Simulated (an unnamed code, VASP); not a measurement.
**Ga in VASP and in the unnamed code**

INCAR

```
SYSTEM = Ga
  ALGO = Normal
  EDIFF = 1E-7
  ENCUT = 520
  GGA = RE
  ISIF = 2
  ISMEAR = -1
  LASPH = .True.
  LCHARG = .False.
  LREAL = .False.
  LWAVE = .False.
  NBANDS = 34
  NELM = 60
  PREC = Accurate
  SIGMA = 0.1
```

Contents of KPOINTS:

```
k-points
0
Gamma
  10 10 9
  0 0 0
```

The input POSCAR:

```
Ga
1.0
    2.3039103344     -3.8562555587      0.0000000000
    2.3039103344      3.8562555587      0.0000000000
    0.0000000000      0.0000000000      4.5236219022
Ga
4
Direct
    0.8439416661      0.1560583339      0.0826813058
    0.6560583339      0.3439416661      0.5826813058
    0.1560583339      0.8439416661      0.9173186942
    0.3439416661      0.6560583339      0.4173186942
```

Input for the unnamed code:

```yaml
crystal:
  lattice:
    - [2.3039103344, -3.8562555587, 0.0]
    - [2.3039103344, 3.8562555587, 0.0]
    - [0.0, 0.0, 4.5236219022]
  atoms:
    - { symbol: Ga, position: [0.8439416661, 0.1560583339, 0.0826813058] }
    - { symbol: Ga, position: [0.6560583339, 0.3439416661, 0.5826813058] }
    - { symbol: Ga, position: [0.1560583339, 0.8439416661, 0.9173186942] }
    - { symbol: Ga, position: [0.3439416661, 0.6560583339, 0.4173186942] }
hamiltonian:
  xc: revpbe
  pseudopotentials:
    kind: paw
    paw:
      Ga: "pseudopotentials/Ga.paw"
basis:
  ecutwfc: 420
  fft_grid_basis: typed
kpoints:
  mp_grid: { grid: [10, 10, 9], shift: [0, 0, 0] }
magnetization:
  spin_polarized: false
scf:
  occupations: { method: fermi_dirac, width: 0.1 }
output:
  stress: true
```

Alike in both runs: task single point; functional revPBE; k mesh 10 × 10 × 9; occupations fermi-dirac, width 0.1 eV; no spin polarisation.

```csv
,VASP,unnamed code
version,VASP 6.6.1,unnamed code
potentials or method,"VASP PAW PBE potentials, release 64 (Ga_d)","plane waves (420 eV) with PAW, scalar-relativistic"
plane-wave cutoff (eV),520,420
valence electrons in the cell,52,52
```

The unnamed code gave:

- pressure (GPa): 2.0
- traceless stress, the component that is largest in VASP (GPa): -0.31

Q: What did VASP give for the same quantities?

A: Pressure (GPa): 2.1; traceless stress, the component that is largest in VASP (GPa): -0.32.

VASP's potentials were made for PBE, not for revPBE.
